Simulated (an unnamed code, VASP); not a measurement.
## One calculation of Rb4As, two programs

```
Rb As
1.0
     7.29795    0.00000    0.00000
     0.00000    7.29795    0.00000
     0.00000    0.00000    7.29795
Rb As
4 1
Direct
  0.50000 0.50000 0.50000
  0.00000 0.50000 0.50000
  0.50000 0.00000 0.50000
  0.50000 0.50000 0.00000
  0.00000 0.00000 0.00000
```

Alike in both runs: task relaxation of cell and atoms; functional PBE; k mesh 6 × 6 × 6; occupations gaussian, width 0.1 eV; no spin polarisation.

|  | VASP | unnamed code |
| --- | --- | --- |
| version | VASP 6.6.1 | unnamed code |
| potentials or method | VASP PAW PBE potentials, release 64 (Rb_sv, As) | scalar-relativistic, plane waves, PAW |
| plane-wave cutoff (eV) | 600 | 420 |
| valence electrons in the cell | 41 | 51 |

```csv
,VASP,unnamed code,unnamed code less VASP
"gap on the k mesh at the Fermi level, each at its own relaxed structure (eV)",none,none,-
relaxed volume (Å³/atom),77.74,77.74,0.000
relaxed length of the cell vector where the two differ most in proportion (Å),7.298,7.298,0.0000
```

A gap of «none» marks a metal or a gap that the smearing closes. VASP's potentials hold 41 valence electrons a cell and the unnamed code's 51, so a difference there can come from the potentials and not from the codes.

Noted on VASP's run: the relaxation stopped at its first step, so nothing moved.

Run times:

|  | VASP | unnamed code |
| --- | --- | --- |
| wall time | not given | 28 s |
| run on | 1 core | 1 thread |
| processor | virtual AMD Turin | Arm Neoverse V2 |
| launch command | `mpirun -np 1 vasp_std > vasp.out` | `dft run input.yaml --threads 1 --pin off --max-ram 2048MiB --backend cpu --events-out ev --progress --plain --runs-dir out` |

Each run was timed once on a host shared with other jobs, which can slow it. The unnamed code's time covers its whole relaxation, of 2 steps. The unnamed code was a development build. These times show the scale of the cost.
